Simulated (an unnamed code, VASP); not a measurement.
## Two plane-wave programs on Ta

```xyz
1
Lattice="2.7535 0.0000 0.0000 0.0000 2.7535 0.0000 0.0000 0.0000 2.7535" Properties=species:S:1:pos:R:3 pbc="T T T"
Ta    0.0000    0.0000    0.0000
```

Alike in both runs: task single point; functional LDA; k mesh 13 × 13 × 13; occupations fermi-dirac, width 0.1 eV; no spin polarisation.

|  | VASP | unnamed code |
| --- | --- | --- |
| version | VASP 6.6.1 | unnamed code |
| potentials or method | VASP PAW LDA potentials, release 64 (Ta_pv), cutoff 520 eV | plane waves (420 eV) with PAW, scalar-relativistic |
| valence electrons in the cell | 11 | 13 |

```csv
,VASP,unnamed code,unnamed code less VASP
pressure (GPa),-10.5,-11.0,-0.47
```

LDA's correlation is that of Perdew and Zunger in VASP and of Perdew and Wang (1992) in the unnamed code. VASP's potentials hold 11 valence electrons a cell and the unnamed code's 13, so a difference there can come from the potentials and not from the codes.

Spin-orbit coupling is off throughout.
